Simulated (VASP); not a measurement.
# Ga3Mo (P4_2/mnm) in VASP: single point with PBE

Aim: the single point of Ga3Mo with PBE.

Everything below comes from runs of VASP 6.6.1. Logs are shortened: lines on timing, memory, paths and dates and some standing lists are left out, and cuts for length are marked.

## (1) The cell of the first run

The structure is tetragonal, space group P4_2/mnm (No. 136). Conventional cell: a = 6.537 Å, b = 6.537 Å, c = 7.388 Å, α = 90.00°, β = 90.00°, γ = 90.00°. Ga (site symmetry 2/m) has 2 Mo at 2.54 Å and 8 Ga at 3.04 to 3.06 Å within 3.4 Å. Within 3.5 Å of Ga (site symmetry m) lie 3 Mo at 2.59 to 2.72 Å and 9 Ga at 3.04 to 3.43 Å. Within 3.3 Å of Mo (site symmetry m2m) lie 1 Mo at 2.50 Å and 8 Ga at 2.54 to 2.72 Å.

## (2) Single point, PBE

INCAR

```
PREC = Accurate
ENCUT = 520
EDIFF = 1E-6
ISMEAR = 0
SIGMA = 0.2
LREAL = Auto
LASPH = True
NELM = 60
ALGO = Normal
ISIF = 2
LWAVE = False
LCHARG = True
GGA = PE
LELF = True
LVHAR = True
NBANDS = 120
```

KPOINTS

```
Automatic mesh
0
Gamma
  3 3 3
```

POSCAR

```
Ga3Mo
1.0
    6.5370141924      0.0000000000      0.0000000000
    0.0000000000      6.5370141924      0.0000000000
    0.0000000000      0.0000000000      7.3881936474
Ga Mo
12 4
Direct
    0.5000000000      0.0000000000      0.5000000000
    0.0000000000      0.5000000000      0.5000000000
    0.6693396102      0.3306603898      0.7514013160
    0.6693396102      0.3306603898      0.2485986840
    0.3306603898      0.6693396102      0.2485986840
    0.3306603898      0.6693396102      0.7514013160
    0.5000000000      0.0000000000      0.0000000000
    0.0000000000      0.5000000000      0.0000000000
    0.1693396102      0.1693396102      0.2514013160
    0.1693396102      0.1693396102      0.7485986840
    0.8306603898      0.8306603898      0.2514013160
    0.8306603898      0.8306603898      0.7485986840
    0.8649072920      0.1350927080      0.5000000000
    0.1350927080      0.8649072920      0.5000000000
    0.3649072920      0.3649072920      0.0000000000
    0.6350927080      0.6350927080      0.0000000000
```

Potentials or basis: VASP PAW PBE potentials, release 64 (Ga_d, Mo_sv).

Started as:

```bash
cat potpaw_PBE.64/Ga_d/POTCAR potpaw_PBE.64/Mo_sv/POTCAR > POTCAR
mpirun -np 1 vasp_std > vasp.out
```

OUTCAR:

```text
PREC = Accurate
   ENCUT = 520
   EDIFF = 1E-6
   ISMEAR = 0
   LREAL = Auto
   LASPH = True
   NELM = 60
   ISIF = 2
   GGA = PE

 ion  position               nearest neighbor table
   1  0.500  0.000  0.500-  13 2.54  14 2.54
   2  0.000  0.500  0.500-  13 2.54  14 2.54
   3  0.669  0.331  0.751-  13 2.59  15 2.72  16 2.72
   4  0.669  0.331  0.249-  13 2.59  15 2.72  16 2.72
   5  0.331  0.669  0.249-  14 2.59  15 2.72  16 2.72
   6  0.331  0.669  0.751-  14 2.59  15 2.72  16 2.72
   7  0.500  0.000  0.000-  15 2.54  16 2.54
   8  0.000  0.500  0.000-  15 2.54  16 2.54
   9  0.169  0.169  0.251-  15 2.59  14 2.72  13 2.72
  10  0.169  0.169  0.749-  15 2.59  14 2.72  13 2.72
  11  0.831  0.831  0.251-  16 2.59  14 2.72  13 2.72
  12  0.831  0.831  0.749-  16 2.59  14 2.72  13 2.72
  13  0.865  0.135  0.500-  14 2.50   2 2.54   1 2.54   4 2.59   3 2.59  10 2.72  11 2.72  12 2.72
                             9 2.72
  14  0.135  0.865  0.500-  13 2.50   2 2.54   1 2.54   6 2.59   5 2.59  10 2.72  11 2.72  12 2.72
                             9 2.72
  15  0.365  0.365  0.000-  16 2.50   8 2.54   7 2.54  10 2.59   9 2.59   4 2.72   5 2.72   6 2.72
                             3 2.72
  16  0.635  0.635  0.000-  15 2.50   8 2.54   7 2.54  12 2.59  11 2.59   4 2.72   5 2.72   6 2.72
                             3 2.72

  LATTYP: Found a simple tetragonal cell.
 ALAT       =     6.5370141924
 C/A-ratio  =     1.1302092102

  Lattice vectors:

 A1 = (   6.5370141924,   0.0000000000,   0.0000000000)
 A2 = (   0.0000000000,   6.5370141924,   0.0000000000)
 A3 = (   0.0000000000,   0.0000000000,   7.3881936474)

Analysis of symmetry for initial positions (statically):
=====================================================================
 Subroutine PRICEL returns:
 Original cell was already a primitive cell.

 Routine SETGRP: Setting up the symmetry group for a
 simple tetragonal supercell.

 Subroutine GETGRP returns: Found 16 space group operations
 (whereof  8 operations were pure point group operations)
 out of a pool of 16 trial point group operations.

The static configuration has the point symmetry D_2h.
 The point group associated with its full space group is D_4h.

Analysis of symmetry for dynamics (positions and initial velocities):
=====================================================================
 Subroutine PRICEL returns:
 Original cell was already a primitive cell.

 Routine SETGRP: Setting up the symmetry group for a
 simple tetragonal supercell.

 Subroutine GETGRP returns: Found 16 space group operations
 (whereof  8 operations were pure point group operations)
[... 121 lines left out ...]
   TEBEG  =    0.0;   TEEND  =   0.0 temperature during run
   PSTRESS=    0.0 pullay stress
   NELECT =     212.0000    total number of electrons
   NUPDOWN=      -1.0000    fix difference up-down
   EMIN   =  10.00;   EMAX   =-10.00  energy-range for DOS
   EFERMI =   0.00;   METHOD = LEGACY
   ISMEAR =     0;   SIGMA  =   0.20  broadening in eV -4-tet -1-fermi 0-gaus
   EFERMI_NEDOS =   21; number of points for ismear=-14 and -15
   IALGO  =     38    algorithm
   IMIX   =      4    mixing-type and parameters
     AMIX     =   0.40;   BMIX     =  1.00
     AMIX_MAG =   1.60;   BMIX_MAG =  1.00
  volume/ion in A,a.u.               =      19.73       133.16
  Fermi-wavevector in a.u.,A,eV,Ry     =   1.433577  2.709068 27.961925  2.055144
  Thomas-Fermi vector in A             =   2.553080
   LORBIT       =      0    0 simple, 1 ext, 2 COOP (PROOUT), +10 PAW based schemes
   GGA     = PE    functional components
   LHFCALC =     F    Hartree Fock is set to
   AEXX    =    0.0000 exact exchange contribution
   IVDW    =     0    specifies the selected vdW correction
   LEPSILON=     F    determine dielectric tensor
   LRPA    =     F    only Hartree local field effects (RPA)
 non-spin polarized calculation
 Gauss-broadening in eV      SIGMA  =   0.20
  energy-cutoff  :      520.00
  volume of cell :      315.72
 maximum number of plane-waves:      8518
 NGX is ok and might be reduce to    50
   NGX = 25   NGY = 25   NGZ = 27

 number of electron     211.9999894 magnetization

 Free energy of the ion-electron system (eV)
  ---------------------------------------------------
  ext. energy  EPLUGINS =         0.00000000
  ---------------------------------------------------
  free energy    TOTEN  =       -79.92578264 eV

  energy without entropy =      -79.89904834  energy(sigma->0) =      -79.91241549

 E-fermi :   5.7573     XC(G=0): -10.8666

 val. band max:        5.5041064648   @ k =   0.3333   0.0000   0.0000
 cond. band min:       5.9557993654   @ k =   0.3333   0.3333   0.0000
 fundamental gap:      0.4516929006
 Fermi energy:         5.7572874045

 k-point     1 :       0.0000    0.0000    0.0000
  band No.  band energies     occupation
      1     -54.5344      2.00000
      2     -54.5343      2.00000
      3     -54.3861      2.00000
      4     -54.3861      2.00000
      5     -29.1748      2.00000
      6     -29.1715      2.00000
[... 715 lines left out ...]
    117       8.5607      0.00000
    118       8.5798      0.00000
 [bands above 118 left out]

------------------------ aborting loop because EDIFF is reached ----------------------------------------

  FORCE on cell =-STRESS in cart. coord.  units (eV):
  Direction    XX          YY          ZZ          XY          YZ          ZX
  --------------------------------------------------------------------------------------
  -------------------------------------------------------------------------------------
  Total        1.5792158      1.5792158      1.8003433      0.0000000      0.0000000      0.0000000
  in kB        8.0141032      8.0141032      9.1362669      0.0000000      0.0000000      0.0000000
  external PRESSURE =       8.3881577 kB  Pullay stress =       0.0000000 kB

 VOLUME and BASIS-vectors are now :
 -----------------------------------------------------------------------------
  energy-cutoff  :      520.00
  volume of cell :      315.72
      direct lattice vectors                 reciprocal lattice vectors
     6.537014192  0.000000000  0.000000000     0.152975039  0.000000000  0.000000000
     0.000000000  6.537014192  0.000000000     0.000000000  0.152975039  0.000000000
     0.000000000  0.000000000  7.388193647     0.000000000  0.000000000  0.135351081

 POSITION                                       TOTAL-FORCE (eV/Angst)
 -----------------------------------------------------------------------------------
      3.26851      0.00000      3.69410         0.000000      0.000000      0.000000
      0.00000      3.26851      3.69410         0.000000      0.000000      0.000000
      4.37548      2.16153      5.55150         0.045541     -0.045541     -0.056920
      4.37548      2.16153      1.83670         0.045541     -0.045541      0.056920
      2.16153      4.37548      1.83670        -0.045541      0.045541      0.056920
      2.16153      4.37548      5.55150        -0.045541      0.045541     -0.056920
[... 8 lines left out ...]
      2.38540      2.38540      0.00000        -0.063221     -0.063221      0.000000
      4.15161      4.15161      0.00000         0.063221      0.063221     -0.000000
 -----------------------------------------------------------------------------------
    total drift:                                0.000000     -0.000000     -0.000000

  FREE ENERGIE OF THE ION-ELECTRON SYSTEM (eV)
  ---------------------------------------------------
  free  energy   TOTEN  =       -79.9257826449 eV

  energy  without entropy=      -79.8990483441  energy(sigma->0) =      -79.91241549
```

stdout:

```text
POSCAR found type information on POSCAR GaMo
 POSCAR found :  2 types and      16 ions
 scaLAPACK will be used
 LDA part: xc-table for (Slater+PW92), standard interpolation
 POSCAR, INCAR and KPOINTS ok, starting setup
 FFT: planning ... GRIDC
 FFT: planning ... GRID_SOFT
 FFT: planning ... GRID
 WAVECAR not read
 entering main loop
```

It took 4.5 min on 1 thread of AMD EPYC 9R45 (Zen 5), shared host; peak memory 0.4 GiB.

What came out:

* Free energy: -79.9258 eV
* Pressure: 0.8 GPa
* Largest force: 0.089 eV/Å
* Band gap on the k mesh: 0.45 eV (least direct gap 0.64 eV)

Forces on the atoms (eV/Å):
```
Ga   0.000  0.000  0.000
Ga   0.000  0.000  0.000
Ga   0.046 -0.046 -0.057
Ga   0.046 -0.046  0.057
Ga  -0.046  0.046  0.057
Ga  -0.046  0.046 -0.057
Ga   0.000  0.000  0.000
Ga   0.000  0.000  0.000
Ga   0.046  0.046 -0.057
Ga   0.046  0.046  0.057
Ga  -0.046 -0.046 -0.057
Ga  -0.046 -0.046  0.057
Mo  -0.063  0.063  0.000
Mo   0.063 -0.063  0.000
Mo  -0.063 -0.063  0.000
Mo   0.063  0.063  0.000
```

A k mesh can miss the band edges.
